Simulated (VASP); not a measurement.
A run of VASP 6.6.1:

The input INCAR:

```
PREC = Accurate
ENCUT = 750
EDIFF = 1E-6
ISMEAR = 0
SIGMA = 0.1
LREAL = F
LASPH = T
NELM = 120
ALGO = Normal
ISIF = 2
LWAVE = F
LCHARG = T
GGA = PE
LELF = T
LVHAR = T
NBANDS = 12
GGA_COMPAT = F
```

Contents of KPOINTS:

```
Automatic mesh
0
Gamma
  6 6 4
```

Contents of POSCAR:

```
LiAl2
1.0
    3.4527883419      0.0000000000      0.0000000000
    0.0000000000      3.4527883419      0.0000000000
    0.0000000000      0.0000000000      4.8709100649
Li Al
1 2
Direct
    0.0000000000      0.0000000000      0.0000000000
    0.5000000000      0.5000000000      0.0000000000
    0.0000000000      0.0000000000      0.5000000000
```

Potentials or basis: VASP PAW PBE potentials, release 64 (Li_sv, Al).

The run is started by

```sh
$ cat potpaw_PBE.64/Li_sv/POTCAR potpaw_PBE.64/Al/POTCAR > POTCAR
$ mpirun -np 1 vasp_std > vasp.out
```

Hardware: 1 thread of Intel Xeon 8481C, with other jobs on the host.

Estimate the wall time of this run.

Run time: 28 s on 1 thread of Intel Xeon 8481C, with other jobs on the host, peak memory 0.21 GiB. Counts: scf iterations 12, k points 30.
